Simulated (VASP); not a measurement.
NiSeO, 3 atoms in the cell. The cell holds a slab with vacuum, 3 atoms: a = 2.868 Å, b = 2.868 Å, c = 30.558 Å, α = 90.00°, β = 90.00°, γ = 120.00°. 

- Program: VASP 6.6.1
- Task: single point
- Functional: r2SCAN
- Potentials or basis: VASP PAW PBE potentials, release 64 (Ni, O, Se)
- Cutoff: 520 eV
- k mesh: 12 × 12 × 1
- Occupations: fermi-dirac, width 0.02 eV
- Spin: no spin polarisation
- Dipole correction: yes
- Further INCAR settings: ALGO = Normal; EDIFF = 1e-06; NBANDS = 18

Potentials or basis: VASP PAW PBE potentials, release 64 (Ni, O, Se).

Run with:

```bash
$ cat potpaw_PBE.64/Ni/POTCAR potpaw_PBE.64/O/POTCAR potpaw_PBE.64/Se/POTCAR > POTCAR
$ cp INCAR.step1 INCAR
$ mpirun -np 1 vasp_std > vasp.out
$ cp INCAR.step2 INCAR
$ mpirun -np 1 vasp_std > vasp.out
```

Hardware: 1 thread of Intel(R) Xeon(R) Platinum 8259CL CPU @ 2.50GHz (Skylake/Cascade Lake), with other jobs on the host.

Task: Estimate the wall time of this run.

Result: It took 8.8 min on 1 thread of Intel(R) Xeon(R) Platinum 8259CL CPU @ 2.50GHz (Skylake/Cascade Lake), on a shared host, peak memory 0.44 GiB. Counts: k points 19.
